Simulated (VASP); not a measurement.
Crystal: Ga2SiS.

```
Ga Si S
1.0
     1.85500    1.07098    6.06333
    -1.85500    1.07098    6.06333
     0.00000   -2.14197    6.06333
Ga Si S
2 1 1
Direct
  0.87500 0.87500 0.87500
  0.37500 0.37500 0.37500
  0.00000 0.00000 0.00000
  0.50000 0.50000 0.50000
```

```yaml
Program: VASP 6.6.1
Task: relaxation of cell and atoms
Functional: PBE
Potentials_or_basis: VASP PAW PBE potentials, release 64 (Ga_d, Si, S)
Cutoff: 500 eV
k_mesh: 4 × 4 × 4
Occupations: gaussian, width 0.15 eV
Spin: no spin polarisation
```

At the start: pressure 20.3 GPa; volume 18.07 Å³/atom.

**Question.** How do energy, volume and symmetry change on relaxing?

**Answer.** Over 9 steps the energy falls by 276.1 meV/atom and the volume is 22.54 Å³/atom (+24.8 %); space group R3m (No. 160, to 0.1 Å) before and after.

Step by step:
```
step  energy change (eV)  largest force (eV/Å)  pressure (GPa)  volume (Å³)
   1              0.0000                0.9598           20.34        72.28
   2             -0.9078                0.7146           -4.30        99.02
   3             -1.0151                0.8416           -0.37        90.70
   4             -1.0151                0.8362           -0.60        91.10
   5             -1.0688                0.4941           -0.46        90.91
   6             -1.1027                0.0688           -0.18        90.59
   7             -1.1029                0.0649           -0.16        90.56
   8             -1.1029                0.0707           -0.16        90.55
   9             -1.1042                0.0618            0.07        90.16
```

Final structure:
```cif
data_structure
_symmetry_space_group_name_H-M 'P 1'
_symmetry_Int_Tables_number 1
_cell_length_a 6.8485
_cell_length_b 6.8485
_cell_length_c 6.8485
_cell_angle_alpha 34.132
_cell_angle_beta 34.132
_cell_angle_gamma 34.132
_cell_volume 90.16
loop_
_atom_site_label
_atom_site_type_symbol
_atom_site_fract_x
_atom_site_fract_y
_atom_site_fract_z
_atom_site_occupancy
Ga1 Ga 0.88081 0.88081 0.88081 1
Ga2 Ga 0.36736 0.36736 0.36736 1
Si1 Si 0.00513 0.00513 0.00513 1
S1 S 0.49671 0.49671 0.49671 1
```

Caveat: the k points lie up to 0.46 Å⁻¹ apart in the final cell; the volume moved by over 15 % at a fixed basis, so the end points are rough; the relaxation stopped at a loose force limit of 0.08 eV/Å, so its end isn't a converged minimum.

Timing: the PBE cell relaxation behind this (4 atoms in its input) took 9.4 min on one MPI rank of Intel Xeon 8259CL. The command was `mpirun -np 1 vasp_std > vasp.out`. The host was shared with other jobs, which can slow a run.
